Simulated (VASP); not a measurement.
# NiO (Fm-3m) in VASP: notebook

NiO is run at these levels: r2SCAN; tasks: single point.

Everything below comes from runs of VASP 6.6.1. Logs are shortened: lines on timing, memory, paths and dates and some standing lists are left out, and cuts for length are marked.

## Step 1: The cell of the first run

It takes space group Fm-3m (No. 225, cubic). Conventional cell: a = 4.170 Å, b = 4.170 Å, c = 4.170 Å, α = 90.00°, β = 90.00°, γ = 90.00°. Ni (site symmetry m-3m) has 6 O at 2.08 Å within 2.8 Å. Within 2.8 Å of O (site symmetry m-3m) lie 6 Ni at 2.08 Å.

## Step 2: Single point, r2SCAN

File POSCAR:

```
NiO
1.0
    0.0000000000      2.0850000000      2.0850000000
    2.0850000000      0.0000000000      2.0850000000
    2.0850000000      2.0850000000      0.0000000000
Ni O
1 1
Direct
    0.0000000000      0.0000000000      0.0000000000
    0.5000000000      0.5000000000      0.5000000000
```

File INCAR.step1:

```
SYSTEM = NiO
  PREC = Accurate
  ENCUT = 660
  ISMEAR = -1
  SIGMA = 0.1
  LREAL = .False.
  LASPH = .True.
  NELM = 120
  NBANDS = 15
  GGA = PE
  ALGO = Normal
  EDIFF = 1E-5
  LWAVE = .True.
  LCHARG = .False.
  GGA_COMPAT = .False.
```

File INCAR.step2:

```
SYSTEM = NiO
  PREC = Accurate
  ENCUT = 660
  EDIFF = 1E-6
  ISMEAR = -1
  SIGMA = 0.1
  LREAL = .False.
  LASPH = .True.
  NELM = 120
  ALGO = Normal
  ISIF = 2
  LWAVE = .False.
  LCHARG = .True.
  METAGGA = R2SCAN
  LMIXTAU = .True.
  LELF = .True.
  LVHAR = .True.
  NBANDS = 15
  ISTART = 1
  GGA_COMPAT = .False.
```

File KPOINTS:

```
regular mesh
0
Gamma
  4 4 4
  0 0 0
```

Potentials or basis: VASP PAW PBE potentials, release 64 (Ni, O).

Started as:

```
> cat potpaw_PBE.64/Ni/POTCAR potpaw_PBE.64/O/POTCAR > POTCAR
> cp INCAR.step1 INCAR
> mpirun -np 1 vasp_std > vasp.out
> cp INCAR.step2 INCAR
> mpirun -np 1 vasp_std > vasp.out
```

OUTCAR:

```text
SYSTEM = NiO
   PREC = Accurate
   ENCUT = 660
   EDIFF = 1E-6
   ISMEAR = -1
   LREAL = .False.
   LASPH = .True.
   NELM = 120
   ISIF = 2
   METAGGA = R2SCAN
   ISTART = 1

 ion  position               nearest neighbor table
   1  0.000  0.000  0.000-   2 2.08   2 2.08   2 2.08   2 2.08   2 2.08   2 2.08
   2  0.500  0.500  0.500-   1 2.08   1 2.08   1 2.08   1 2.08   1 2.08   1 2.08

  LATTYP: Found a face centered cubic cell.
 ALAT       =     4.1700000000

  Lattice vectors:

 A1 = (   0.0000000000,   2.0850000000,   2.0850000000)
 A2 = (   2.0850000000,   0.0000000000,   2.0850000000)
 A3 = (   2.0850000000,   2.0850000000,   0.0000000000)

Analysis of symmetry for initial positions (statically):
=====================================================================
 Subroutine PRICEL returns:
 Original cell was already a primitive cell.

 Routine SETGRP: Setting up the symmetry group for a
 face centered cubic supercell.

 Subroutine GETGRP returns: Found 48 space group operations
 (whereof 48 operations were pure point group operations)
 out of a pool of 48 trial point group operations.

The static configuration has the point symmetry O_h .

Analysis of symmetry for dynamics (positions and initial velocities):
=====================================================================
 Subroutine PRICEL returns:
 Original cell was already a primitive cell.

 Routine SETGRP: Setting up the symmetry group for a
 face centered cubic supercell.

 Subroutine GETGRP returns: Found 48 space group operations
 (whereof 48 operations were pure point group operations)
 out of a pool of 48 trial point group operations.

The dynamic configuration has the point symmetry O_h .

 Subroutine INISYM returns: Found 48 space group operations
 (whereof 48 operations are pure point group operations),
 and found     1 'primitive' translations

----------------------------------------------------------------------------------------

                                     Primitive cell

  volume of cell :      18.1279

  direct lattice vectors                    reciprocal lattice vectors
     0.000000000  2.085000000  2.085000000    -0.239808153  0.239808153  0.239808153
     2.085000000  0.000000000  2.085000000     0.239808153 -0.239808153  0.239808153
     2.085000000  2.085000000  0.000000000     0.239808153  0.239808153 -0.239808153

  length of vectors
     2.948635278  2.948635278  2.948635278     0.415359906  0.415359906  0.415359906

  position of ions in fractional coordinates (direct lattice)
     0.000000000  0.000000000  0.000000000
     0.500000000  0.500000000  0.500000000

  ion indices of the primitive-cell ions
   primitive index   ion index
                 1           1
                 2           2

----------------------------------------------------------------------------------------

 KPOINTS: regular mesh

Automatic generation of k-mesh.
 Grid dimensions read from file:
 generate k-points for:    4    4    4

 Generating k-lattice:

  Cartesian coordinates                     Fractional coordinates (reciprocal lattice)
    -0.059952038  0.059952038  0.059952038     0.250000000  0.000000000  0.000000000
     0.059952038 -0.059952038  0.059952038     0.000000000  0.250000000  0.000000000
     0.059952038  0.059952038 -0.059952038     0.000000000  0.000000000  0.250000000

  Length of vectors
     0.103839976  0.103839976  0.103839976

  Shift w.r.t. Gamma in fractional coordinates (k-lattice)
     0.000000000  0.000000000  0.000000000

 Subroutine IBZKPT returns following result:
 ===========================================

 Found      8 irreducible k-points:

 Following reciprocal coordinates:
            Coordinates               Weight
  0.000000  0.000000  0.000000      1.000000
  0.250000  0.000000  0.000000      8.000000
  0.500000  0.000000  0.000000      4.000000
  0.250000  0.250000  0.000000      6.000000
  0.500000  0.250000  0.000000     24.000000
 -0.250000  0.250000  0.000000     12.000000
  0.500000  0.500000  0.000000      3.000000
 -0.250000  0.500000  0.250000      6.000000
   k-points           NKPTS =      8   k-points in BZ     NKDIM =      8   number of bands    NBANDS=     15
   number of dos      NEDOS =    301   number of ions     NIONS =      2
   total plane-waves  NPLWV =  21952
   dimension x,y,z NGX =    28 NGY =   28 NGZ =   28
   dimension x,y,z NGXF=    56 NGYF=   56 NGZF=   56
   ions per type =               1   1
   NGX,Y,Z   is equivalent  to a cutoff of  15.79, 15.79, 15.79 a.u.
   NGXF,Y,Z  is equivalent  to a cutoff of  31.57, 31.57, 31.57 a.u.
 SYSTEM =  NiO
   PREC   = accura    normal or accurate (medium, high low for compatibility)
   ISTART =      1    job   : 0-new  1-cont  2-samecut
   ICHARG =      0    charge: 1-file 2-atom 10-const
   ISPIN  =      1    spin polarized calculation?
   LNONCOLLINEAR =      F non collinear calculations
   LSORBIT =      F    spin-orbit coupling
   LASPH  =      T    aspherical Exc in radial PAW
   ENCUT  =  660.0 eV  48.51 Ry    6.96 a.u.   6.18  6.18  6.18*2*pi/ulx,y,z
   NELM   =    120;   NELMIN=  2; NELMDL=  0     # of ELM steps
   EDIFF  = 0.1E-05   stopping-criterion for ELM
   LREAL  =      F    real-space projection
   EDIFFG = 0.1E-04   stopping-criterion for IOM
   NSW    =      0    number of steps for IOM
   IBRION =     -1    ionic relax: 0-MD 1-quasi-New 2-CG
   NFREE  =      0    steps in history (QN), initial steepest desc. (CG)
   ISIF   =      2    stress and relaxation
   ISYM   =      2    0-nonsym 1-usesym 2-fastsym
   POTIM  = 0.5000    time-step for ionic-motion
   TEBEG  =    0.0;   TEEND  =   0.0 temperature during run
   PSTRESS=    0.0 pullay stress
   NELECT =      16.0000    total number of electrons
   NUPDOWN=      -1.0000    fix difference up-down
   EMIN   =  10.00;   EMAX   =-10.00  energy-range for DOS
   EFERMI =   0.00;   METHOD = LEGACY
   ISMEAR =    -1;   SIGMA  =   0.10  broadening in eV -4-tet -1-fermi 0-gaus
   EFERMI_NEDOS =   21; number of points for ismear=-14 and -15
   IALGO  =     38    algorithm
   IMIX   =      4    mixing-type and parameters
     AMIX     =   0.40;   BMIX     =  1.00
     AMIX_MAG =   1.60;   BMIX_MAG =  1.00
  volume/ion in A,a.u.               =       9.06        61.17
  Fermi-wavevector in a.u.,A,eV,Ry     =   1.570358  2.967547 33.552312  2.466025
  Thomas-Fermi vector in A             =   2.672104
   LORBIT       =      0    0 simple, 1 ext, 2 COOP (PROOUT), +10 PAW based schemes
   METAGGA = R2SCAN    functional components
   LHFCALC =     F    Hartree Fock is set to
   AEXX    =    0.0000 exact exchange contribution
   IVDW    =     0    specifies the selected vdW correction
   LEPSILON=     F    determine dielectric tensor
   LRPA    =     F    only Hartree local field effects (RPA)
 non-spin polarized calculation
  energy-cutoff  :      660.00
  volume of cell :       18.13
 maximum number of plane-waves:       725
 NGX is ok and might be reduce to    28

 number of electron      15.9999996 magnetization

 Free energy of the ion-electron system (eV)
  ---------------------------------------------------
  ext. energy  EPLUGINS =         0.00000000
  ---------------------------------------------------
  free energy    TOTEN  =       -19.14419480 eV

  energy without entropy =      -18.99820552  energy(sigma->0) =      -19.07120016

 E-fermi :   7.9393     XC(G=0): -13.4449

 val. band max:        7.6000550823   @ k =   0.2500   0.2500   0.0000
 cond. band min:       7.9552517760   @ k =  -0.2500   0.5000   0.2500
 fundamental gap:      0.3551966938
 Fermi energy:         7.9393006897

 k-point     1 :       0.0000    0.0000    0.0000
  band No.  band energies     occupation
      1     -13.8249      2.00000
      2       4.4765      2.00000
      3       4.4765      2.00000
      4       4.4765      2.00000
      5       5.5905      2.00000
      6       5.5905      2.00000
      7       5.5906      2.00000
      8       6.3192      2.00000
      9       6.3193      2.00000
     10       9.9288      0.00000
     11      26.4577      0.00000
     12      27.5575      0.00000
     13      27.5575      0.00000
     14      27.5575      0.00000
     15      31.5168      0.00000

 k-point     2 :       0.2500    0.0000    0.0000
  band No.  band energies     occupation
      1     -13.2204      2.00000
      2       1.4196      2.00000
      3       2.9536      2.00000
      4       2.9536      2.00000
      5       6.0212      2.00000
      6       6.0212      2.00000
      7       6.2368      2.00000
      8       8.0411      0.53085
      9       8.0412      0.53056
     10      12.6612      0.00000
     11      20.8049      0.00000
     12      25.1117      0.00000
     13      25.1117      0.00000
     14      29.3160      0.00000
     15      31.1097      0.00000

 k-point     3 :       0.5000    0.0000    0.0000
  band No.  band energies     occupation
      1     -12.5100      2.00000
      2      -0.6431      2.00000
      3       2.1286      2.00000
      4       2.1286      2.00000
      5       6.4143      2.00000
      6       6.4143      2.00000
      7       6.8008      1.99998
      8       9.1761      0.00001
      9       9.1762      0.00001
     10      14.0388      0.00000
     11      18.6837      0.00000
     12      22.7623      0.00000
     13      22.7623      0.00000
     14      30.2274      0.00000
     15      34.8757      0.00000
[... 55 lines left out ...]
 k-point     7 :       0.5000    0.5000    0.0000
  band No.  band energies     occupation
      1     -12.4478      2.00000
      2       0.5877      2.00000
      3       3.1727      2.00000
      4       3.1727      2.00000
      5       4.6793      2.00000
      6       6.6371      2.00000
      7       6.6371      2.00000
      8       6.7112      1.99999
      9       7.2455      1.99806
     10      14.8190      0.00000
     11      19.2212      0.00000
     12      20.7309      0.00000
     13      25.5895      0.00000
     14      25.5895      0.00000
     15      37.7471      0.00000

 k-point     8 :      -0.2500    0.5000    0.2500
  band No.  band energies     occupation
      1     -12.3457      2.00000
      2       1.3966      2.00000
      3       1.3966      2.00000
      4       1.8320      2.00000
      5       6.2905      2.00000
      6       6.2905      2.00000
      7       6.6378      2.00000
      8       7.1146      1.99948
      9       7.9553      0.92041
     10      17.2034      0.00000
     11      19.2712      0.00000
     12      19.2712      0.00000
     13      22.2273      0.00000
     14      31.0317      0.00000
     15      31.0317      0.00000

------------------------ aborting loop because EDIFF is reached ----------------------------------------

  FORCE on cell =-STRESS in cart. coord.  units (eV):
  Direction    XX          YY          ZZ          XY          YZ          ZX
  --------------------------------------------------------------------------------------
  -------------------------------------------------------------------------------------
  Total       -0.6742342     -0.6742342     -0.6742342     -0.0000000      0.0000000     -0.0000000
  in kB      -59.5899750    -59.5899750    -59.5899750     -0.0000000      0.0000000     -0.0000000
  external PRESSURE =     -59.5899750 kB  Pullay stress =       0.0000000 kB

 VOLUME and BASIS-vectors are now :
 -----------------------------------------------------------------------------
  energy-cutoff  :      660.00
  volume of cell :       18.13
      direct lattice vectors                 reciprocal lattice vectors
     0.000000000  2.085000000  2.085000000    -0.239808153  0.239808153  0.239808153
     2.085000000  0.000000000  2.085000000     0.239808153 -0.239808153  0.239808153
     2.085000000  2.085000000  0.000000000     0.239808153  0.239808153 -0.239808153

 POSITION                                       TOTAL-FORCE (eV/Angst)
 -----------------------------------------------------------------------------------
      0.00000      0.00000      0.00000        -0.000000      0.000000      0.000000
      2.08500      2.08500      2.08500         0.000000     -0.000000     -0.000000
 -----------------------------------------------------------------------------------
    total drift:                                0.000000      0.000000      0.000000

  FREE ENERGIE OF THE ION-ELECTRON SYSTEM (eV)
  ---------------------------------------------------
  free  energy   TOTEN  =       -19.1441947993 eV

  energy  without entropy=      -18.9982055172  energy(sigma->0) =      -19.07120016
```

It took 18 s on 1 thread of Intel Xeon 8481C, shared host; peak memory 0.16 GiB.

Results:

| Quantity | Value |
| --- | --- |
| Free energy | -19.1442 eV |
| Pressure | -6.0 GPa |
| Band gap on the k mesh | zero (bands 8 and 9 overlap by 2.86 eV) |

Caveat: the k points lie up to 0.65 Å⁻¹ apart, too coarse for converged energies and pressures of a metal; the PAW data sets were made with another functional, which shifts forces and pressure a little; the run has no spin polarisation; semilocal functionals often make such compounds metallic where correlation or magnetic order opens a gap, which also shifts bond lengths.

## Step 3: Single point, r2SCAN, collinear spin, ferromagnetic start

POSCAR is that of step 2.

File INCAR.step1:

```
ALGO = Normal
EDIFF = 1E-5
ENCUT = 660
GGA = PE
GGA_COMPAT = F
ISMEAR = -1
ISPIN = 2
LASPH = T
LCHARG = F
LMAXMIX = 4
LREAL = F
LWAVE = T
MAGMOM = 2 0
NBANDS = 19
NELM = 200
PREC = Accurate
SIGMA = 0.1
```

File INCAR.step2:

```
ALGO = Normal
EDIFF = 1E-6
ENCUT = 660
GGA_COMPAT = F
ISIF = 2
ISMEAR = -1
ISPIN = 2
ISTART = 1
LASPH = T
LCHARG = F
LMAXMIX = 4
LMIXTAU = T
LORBIT = 11
LREAL = F
LWAVE = F
MAGMOM = 2 0
METAGGA = R2SCAN
NBANDS = 19
NELM = 200
PREC = Accurate
SIGMA = 0.1
```

File KPOINTS:

```
k-points
0
Gamma
  4 4 4
```

Potentials or basis: VASP PAW PBE potentials, release 64 (Ni, O).

Started as:

```
> cat potpaw_PBE.64/Ni/POTCAR potpaw_PBE.64/O/POTCAR > POTCAR
> cp INCAR.step1 INCAR
> mpirun -np 1 vasp_std > vasp.out
> cp INCAR.step2 INCAR
> mpirun -np 1 vasp_std > vasp.out
```

Wall time 1.8 min (1 thread of Intel Xeon 8481C, shared host); peak memory 0.18 GiB.

Results (log left out):

```yaml
Free_energy: -20.1038 eV
Pressure: 2.6 GPa
Band_gap_on_the_k_mesh: 0.69 eV (least direct gap 1.73 eV)
Net_moment: 2.00 μB per cell
Site_moments: Ni +1.69; O +0.28 μB
Valence_electrons_inside_the_program's_atomic_spheres: Ni 8.94; O 5.05
```

Levels at points of the mesh, in eV from the valence-band top:
Spin up:
```tsv
k point	band 5	band 6	band 7	band 8	band 9	band 10	band 11	band 12	band 13	band 14
(0.00, 0.00, 0.00)	-3.13	-3.13	-2.83	-2.83	-2.83	2.21	18.82	19.70	19.70	19.70
(0.50, 0.00, 0.00)	-2.53	-2.53	-1.84	0.00	0.00	6.35	10.98	14.91	14.91	22.23
(0.50, 0.50, 0.00)	-3.91	-3.71	-3.13	-2.20	-2.20	6.83	11.67	12.78	17.82	17.82
```
Spin down:
```tsv
k point	band 4	band 5	band 6	band 7	band 8	band 9	band 10	band 11
(0.00, 0.00, 0.00)	-2.25	-2.14	-2.14	-2.14	0.69	0.69	2.77	18.91
(0.50, 0.00, 0.00)	-4.47	-1.29	-1.29	-0.91	3.49	3.50	6.65	11.80
(0.50, 0.50, 0.00)	-3.58	-3.13	-1.23	-1.23	1.16	1.72	7.47	12.28
```

Caveat: the k points lie up to 0.65 Å⁻¹ apart; the PAW data sets were made with another functional, which shifts forces and pressure a little; a cell with one magnetic atom can't hold antiferromagnetic order, which such compounds often take.

The gap in the log of VASP goes by the Fermi energy; the results here count the filled bands.